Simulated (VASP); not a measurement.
# ScAl3 (I4/mmm) in VASP: notebook

Runs on ScAl3. Level: PBEsol. Tasks: single point.

Program: VASP 6.6.1. These are calculated values, not measurements. Logs are shortened: lines on timing, memory, paths and dates and some standing lists are left out, and cuts for length are marked.

### Step 1. The cell of the first run

Symmetry: I4/mmm, No. 139, tetragonal system. The conventional cell has a = 4.027 Å, b = 4.027 Å, c = 8.842 Å, α = 90.00°, β = 90.00°, γ = 90.00°. Within 3.8 Å of Sc (site symmetry 4/mmm) lie 12 Al at 2.85 to 2.99 Å. Al (site symmetry -4m2) has 8 Al at 2.85 to 2.99 Å and 4 Sc at 2.99 Å within 3.8 Å. Al (site symmetry 4/mmm) has 4 Sc at 2.85 Å and 8 Al at 2.99 Å within 3.8 Å.

### Step 2. Single point, PBEsol (17.93 Å³/atom)

INCAR reads:

```
SYSTEM = ScAl3
  ALGO = Fast
  EDIFF = 1E-6
  ENCUT = 520
  GGA = PS
  ISIF = 2
  ISMEAR = 0
  LASPH = .TRUE.
  LCHARG = .TRUE.
  LELF = .TRUE.
  LREAL = .FALSE.
  LVHAR = .TRUE.
  LWAVE = .FALSE.
  NBANDS = 18
  NELM = 100
  PREC = Accurate
  SIGMA = 0.1
```

KPOINTS reads:

```
k-points
0
G
  14 14 14
  0 0 0
```

POSCAR reads:

```
ScAl3
1.0
   -2.0136982678      2.0136982678      4.4209871383
    2.0136982678     -2.0136982678      4.4209871383
    2.0136982678      2.0136982678     -4.4209871383
Sc Al
1 3
Direct
    0.0000000000      0.0000000000      0.0000000000
    0.7500000000      0.2500000000      0.5000000000
    0.2500000000      0.7500000000      0.5000000000
    0.5000000000      0.5000000000      0.0000000000
```

Potentials or basis: VASP PAW PBE potentials, release 64 (Sc_sv, Al).

The run is started by

```sh
$ cat potpaw_PBE.64/Sc_sv/POTCAR potpaw_PBE.64/Al/POTCAR > POTCAR
$ mpirun -np 1 vasp_std > vasp.out
```

OUTCAR:

```text
SYSTEM = ScAl3
   EDIFF = 1E-6
   ENCUT = 520
   GGA = PS
   ISIF = 2
   ISMEAR = 0
   LASPH = .TRUE.
   LREAL = .FALSE.
   NELM = 100
   PREC = Accurate

 ion  position               nearest neighbor table
   1  0.000  0.000  0.000-   4 2.85   4 2.85   4 2.85   4 2.85   3 2.99   2 2.99   3 2.99   3 2.99
                             2 2.99   2 2.99   3 2.99   2 2.99
   2  0.750  0.250  0.500-   3 2.85   3 2.85   3 2.85   3 2.85   4 2.99   1 2.99   4 2.99   1 2.99
                             4 2.99   4 2.99   1 2.99   1 2.99
   3  0.250  0.750  0.500-   2 2.85   2 2.85   2 2.85   2 2.85   4 2.99   1 2.99   4 2.99   4 2.99
                             1 2.99   1 2.99   4 2.99   1 2.99
   4  0.500  0.500  0.000-   1 2.85   1 2.85   1 2.85   1 2.85   3 2.99   2 2.99   3 2.99   2 2.99
                             3 2.99   3 2.99   2 2.99   2 2.99

  LATTYP: Found a body centered tetragonal cell.
 ALAT       =     4.0273965356
 C/A-ratio  =     2.1954565930

  Lattice vectors:

 A1 = (  -2.0136982678,   2.0136982678,   4.4209871383)
 A2 = (   2.0136982678,  -2.0136982678,   4.4209871383)
 A3 = (   2.0136982678,   2.0136982678,  -4.4209871383)

Analysis of symmetry for initial positions (statically):
=====================================================================
 Subroutine PRICEL returns:
 Original cell was already a primitive cell.

 Routine SETGRP: Setting up the symmetry group for a
 body centered tetragonal supercell.

 Subroutine GETGRP returns: Found 16 space group operations
 (whereof 16 operations were pure point group operations)
 out of a pool of 16 trial point group operations.

The static configuration has the point symmetry D_4h.

Analysis of symmetry for dynamics (positions and initial velocities):
=====================================================================
 Subroutine PRICEL returns:
 Original cell was already a primitive cell.

 Routine SETGRP: Setting up the symmetry group for a
 body centered tetragonal supercell.

 Subroutine GETGRP returns: Found 16 space group operations
 (whereof 16 operations were pure point group operations)
 out of a pool of 16 trial point group operations.

The dynamic configuration has the point symmetry D_4h.

 Subroutine INISYM returns: Found 16 space group operations
 (whereof 16 operations are pure point group operations),
 and found     1 'primitive' translations

----------------------------------------------------------------------------------------

                                     Primitive cell

  volume of cell :      71.7081

  direct lattice vectors                    reciprocal lattice vectors
    -2.013698268  2.013698268  4.420987138     0.000000000  0.248299364  0.113096914
     2.013698268 -2.013698268  4.420987138     0.248299364  0.000000000  0.113096914
     2.013698268  2.013698268 -4.420987138     0.248299364  0.248299364  0.000000000

  length of vectors
     5.258810579  5.258810579  5.258810579     0.272843336  0.272843336  0.351148329

  position of ions in fractional coordinates (direct lattice)
     0.000000000  0.000000000  0.000000000
     0.750000000  0.250000000  0.500000000
     0.250000000  0.750000000  0.500000000
     0.500000000  0.500000000  0.000000000

  ion indices of the primitive-cell ions
   primitive index   ion index
                 1           1
                 2           2
                 3           3
                 4           4

----------------------------------------------------------------------------------------

 KPOINTS: k-points

Automatic generation of k-mesh.
 Grid dimensions read from file:
 generate k-points for:   14   14   14

 Generating k-lattice:

  Cartesian coordinates                     Fractional coordinates (reciprocal lattice)
     0.000000000  0.017735669  0.008078351     0.071428571 -0.000000000  0.000000000
     0.017735669  0.000000000  0.008078351    -0.000000000  0.071428571  0.000000000
     0.017735669  0.017735669  0.000000000     0.000000000  0.000000000  0.071428571

  Length of vectors
     0.019488810  0.019488810  0.025082023

  Shift w.r.t. Gamma in fractional coordinates (k-lattice)
     0.000000000  0.000000000  0.000000000

 Subroutine IBZKPT returns following result:
 ===========================================

 Found    244 irreducible k-points:

 Following reciprocal coordinates:
            Coordinates               Weight
  0.000000  0.000000  0.000000      1.000000
  0.071429 -0.000000  0.000000      8.000000
  0.142857 -0.000000  0.000000      8.000000
  0.214286 -0.000000  0.000000      8.000000
  0.285714 -0.000000  0.000000      8.000000
  0.357143 -0.000000  0.000000      8.000000
[... 16 lines left out ...]
  0.214286  0.142857  0.000000     16.000000
  0.285714  0.142857  0.000000     16.000000
 [... further k-points ...]
   k-points           NKPTS =    244   k-points in BZ     NKDIM =    244   number of bands    NBANDS=     18
   number of dos      NEDOS =    301   number of ions     NIONS =      4
   total plane-waves  NPLWV =  64000
   dimension x,y,z NGX =    40 NGY =   40 NGZ =   40
   dimension x,y,z NGXF=    80 NGYF=   80 NGZF=   80
   ions per type =               1   3
   NGX,Y,Z   is equivalent  to a cutoff of  12.65, 12.65, 12.65 a.u.
   NGXF,Y,Z  is equivalent  to a cutoff of  25.29, 25.29, 25.29 a.u.
 SYSTEM =  ScAl3
   PREC   = accura    normal or accurate (medium, high low for compatibility)
   ISTART =      0    job   : 0-new  1-cont  2-samecut
   ICHARG =      2    charge: 1-file 2-atom 10-const
   ISPIN  =      1    spin polarized calculation?
   LNONCOLLINEAR =      F non collinear calculations
   LSORBIT =      F    spin-orbit coupling
   LASPH  =      T    aspherical Exc in radial PAW
   ENCUT  =  520.0 eV  38.22 Ry    6.18 a.u.   9.78  9.78  9.78*2*pi/ulx,y,z
   NELM   =    100;   NELMIN=  2; NELMDL= -5     # of ELM steps
   EDIFF  = 0.1E-05   stopping-criterion for ELM
   LREAL  =      F    real-space projection
   EDIFFG = 0.1E-04   stopping-criterion for IOM
   NSW    =      0    number of steps for IOM
   IBRION =     -1    ionic relax: 0-MD 1-quasi-New 2-CG
   NFREE  =      0    steps in history (QN), initial steepest desc. (CG)
   ISIF   =      2    stress and relaxation
   ISYM   =      2    0-nonsym 1-usesym 2-fastsym
   POTIM  = 0.5000    time-step for ionic-motion
   TEBEG  =    0.0;   TEEND  =   0.0 temperature during run
   PSTRESS=    0.0 pullay stress
   NELECT =      20.0000    total number of electrons
   NUPDOWN=      -1.0000    fix difference up-down
   EMIN   =  10.00;   EMAX   =-10.00  energy-range for DOS
   EFERMI =   0.00;   METHOD = LEGACY
   ISMEAR =     0;   SIGMA  =   0.10  broadening in eV -4-tet -1-fermi 0-gaus
   EFERMI_NEDOS =   21; number of points for ismear=-14 and -15
   IALGO  =     68    algorithm
   IMIX   =      4    mixing-type and parameters
     AMIX     =   0.40;   BMIX     =  1.00
     AMIX_MAG =   1.60;   BMIX_MAG =  1.00
  volume/ion in A,a.u.               =      17.93       120.98
  Fermi-wavevector in a.u.,A,eV,Ry     =   1.069618  2.021285 15.566198  1.144083
  Thomas-Fermi vector in A             =   2.205303
   LORBIT       =      0    0 simple, 1 ext, 2 COOP (PROOUT), +10 PAW based schemes
   GGA     = PS    functional components
   LHFCALC =     F    Hartree Fock is set to
   AEXX    =    0.0000 exact exchange contribution
   IVDW    =     0    specifies the selected vdW correction
   LEPSILON=     F    determine dielectric tensor
   LRPA    =     F    only Hartree local field effects (RPA)
 non-spin polarized calculation
 RMM-DIIS sequential band-by-band and
 Gauss-broadening in eV      SIGMA  =   0.10
  energy-cutoff  :      520.00
  volume of cell :       71.71
 maximum number of plane-waves:      1961
   NGX = 19   NGY = 19   NGZ = 19

 number of electron      19.9999999 magnetization

 Free energy of the ion-electron system (eV)
  ---------------------------------------------------
  ext. energy  EPLUGINS =         0.00000000
  ---------------------------------------------------
  free energy    TOTEN  =       -20.36721829 eV

  energy without entropy =      -20.35599007  energy(sigma->0) =      -20.36160418

 E-fermi :   6.3945     XC(G=0): -10.3142

 val. band max:        6.3909149897   @ k =   0.5000   0.1429   0.0714
 cond. band min:       6.3988763542   @ k =  -0.1429   0.1429   0.0714
 fundamental gap:      0.0079613645
 Fermi energy:         6.3945302311

 k-point     1 :       0.0000    0.0000    0.0000
  band No.  band energies     occupation
      1     -42.2616      2.00000
      2     -21.0492      2.00000
      3     -21.0305      2.00000
      4     -21.0305      2.00000
      5      -2.9834      2.00000
      6       3.8596      2.00000
[... 10 lines left out ...]
     17      10.9121      0.00000
     18      11.9861      0.00000

 k-point     2 :       0.0714   -0.0000    0.0000
  band No.  band energies     occupation
      1     -42.2615      2.00000
      2     -21.0492      2.00000
      3     -21.0322      2.00000
      4     -21.0304      2.00000
      5      -2.9248      2.00000
      6       3.5841      2.00000
[... 10 lines left out ...]
     17      10.9675      0.00000
     18      12.2020      0.00000

 k-point     3 :       0.1429   -0.0000    0.0000
  band No.  band energies     occupation
      1     -42.2613      2.00000
      2     -21.0490      2.00000
      3     -21.0371      2.00000
      4     -21.0300      2.00000
      5      -2.7501      2.00000
      6       3.2026      2.00000
[... 10 lines left out ...]
     17      10.9580      0.00000
     18      11.3858      0.00000

 k-point     4 :       0.2143   -0.0000    0.0000
  band No.  band energies     occupation
      1     -42.2610      2.00000
      2     -21.0489      2.00000
      3     -21.0441      2.00000
      4     -21.0295      2.00000
      5      -2.4623      2.00000
      6       2.7245      2.00000
[... 375 lines left out ...]
      4     -21.0361      2.00000
      5      -2.4429      2.00000
      6       2.5611      2.00000
[... 10 lines left out ...]
     17      11.1640      0.00000
     18      11.2538      0.00000

 k-point    23 :       0.2143    0.1429    0.0000
  band No.  band energies     occupation
      1     -42.2607      2.00000
      2     -21.0490      2.00000
      3     -21.0435      2.00000
      4     -21.0359      2.00000
      5      -2.1228      2.00000
      6       2.2693      2.00000
[... 10 lines left out ...]
     17      11.1610      0.00000
     18      11.7259      0.00000

 k-point    24 :       0.2857    0.1429    0.0000
  band No.  band energies     occupation
      1     -42.2603      2.00000
      2     -21.0516      2.00000
      3     -21.0483      2.00000
      4     -21.0353      2.00000
      5      -1.6992      2.00000
      6       1.8276      2.00000
[... 10 lines left out ...]
     17      11.2554      0.00000
     18      12.1159      0.00000

 [... further k-points ...]

------------------------ aborting loop because EDIFF is reached ----------------------------------------

  FORCE on cell =-STRESS in cart. coord.  units (eV):
  Direction    XX          YY          ZZ          XY          YZ          ZX
  --------------------------------------------------------------------------------------
  -------------------------------------------------------------------------------------
  Total       -1.0248336     -1.0248336     -1.0746252      0.0000000      0.0000000      0.0000000
  in kB      -22.8979137    -22.8979137    -24.0104102      0.0000000      0.0000000      0.0000000
  external PRESSURE =     -23.2687459 kB  Pullay stress =       0.0000000 kB

 VOLUME and BASIS-vectors are now :
 -----------------------------------------------------------------------------
  energy-cutoff  :      520.00
  volume of cell :       71.71
      direct lattice vectors                 reciprocal lattice vectors
    -2.013698268  2.013698268  4.420987138     0.000000000  0.248299364  0.113096914
     2.013698268 -2.013698268  4.420987138     0.248299364  0.000000000  0.113096914
     2.013698268  2.013698268 -4.420987138     0.248299364  0.248299364  0.000000000

 POSITION                                       TOTAL-FORCE (eV/Angst)
 -----------------------------------------------------------------------------------
      0.00000      0.00000      0.00000        -0.000000      0.000000      0.000000
      0.00000      2.01370      2.21049         0.000000      0.000000     -0.000000
      2.01370      0.00000      2.21049         0.000000     -0.000000     -0.000000
      0.00000      0.00000      4.42099        -0.000000      0.000000      0.000000
 -----------------------------------------------------------------------------------
    total drift:                               -0.000000     -0.000000      0.000000

  FREE ENERGIE OF THE ION-ELECTRON SYSTEM (eV)
  ---------------------------------------------------
  free  energy   TOTEN  =       -20.3672182884 eV

  energy  without entropy=      -20.3559900683  energy(sigma->0) =      -20.36160418
```

Wall time 11 min (1 thread of Oxide Virtual Turin-like, shared host); peak memory 0.43 GiB.

What came out:

```
Free energy            : -20.3672 eV
Pressure               : -2.3 GPa
Band gap on the k mesh : zero (bands 10 and 11 overlap by 2.10 eV)
```

Stress tensor (GPa, compression positive):
```
-2.29  0.00  0.00
 0.00 -2.29  0.00
 0.00  0.00 -2.40
```

Levels at points of the mesh, in eV from the Fermi level:
```
           k point  band 7  band 8  band 9  band 10  band 11  band 12  band 13  band 14
(0.00, 0.00, 0.00)   -2.22   -0.99   -0.99    -0.88     1.45     1.60     1.60     1.73
(0.50, 0.00, 0.00)   -3.14   -2.77   -0.69     0.35     1.13     1.84     2.70     2.70
(0.50, 0.50, 0.00)   -4.25   -3.39   -2.40    -1.88    -0.49     2.52     2.74     2.94
(0.50, 0.50, 0.50)   -1.75   -0.95   -0.95     0.21     1.48     1.48     1.90     3.54
```

Caveat: the PAW data sets were made with another functional, which shifts forces and pressure a little.

(Continued in part 2 of 2.)
